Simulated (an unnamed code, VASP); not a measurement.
## Two plane-wave programs on Ge

```
Ge
1.0
     4.71976    0.00000    0.00000
    -2.35988    4.08743    0.00000
     0.00000    0.00000    2.84558
Ge
3
Cartesian
  0.0000 0.0000 0.0000
  0.0000 2.7250 1.4228
  2.3599 1.3625 1.4228
```

Alike in both runs: functional PBEsol; k mesh 12 × 12 × 14; occupations gaussian, width 0.1 eV; no spin polarisation.

The unnamed code relaxed the structure, and its values are those at the end. VASP's run is a single point on that final structure, the one shown.

```csv
,VASP,unnamed code
version,VASP 6.6.1,unnamed code
potentials or method,"VASP PAW PBE potentials, release 64 (Ge_d)","scalar-relativistic, plane waves, PAW"
plane-wave cutoff (eV),520,420
valence electrons in the cell,42,42
```

```tsv
	VASP	unnamed code	unnamed code less VASP
gap on the k mesh at the Fermi level (eV)	none	none	-
pressure (GPa)	0.0	0.1	+0.03
```

VASP's potentials were made for PBE, not for PBEsol. A gap of «none» marks a metal or a gap that the smearing closes. With one functional, cell and mesh, what is left measures potentials, basis and numerics.

Cost of the runs:

|  | unnamed code | VASP |
| --- | --- | --- |
| wall time | 80 s | not given |
| run on | 1 thread | 1 core |
| processor | Intel Xeon Platinum 8259CL (Skylake/Cascade Lake) | Intel Xeon 8259CL |
| launch command | `dft run input.yaml --threads 1 --pin off --max-ram 2560MiB --backend cpu --events-out ev --progress --plain --runs-dir out` | `mpirun -np 1 vasp_std > vasp.out` |

Each run was timed once on a host shared with other jobs, which can slow it. The unnamed code's time covers its whole relaxation, of 5 steps. The unnamed code was a development build.
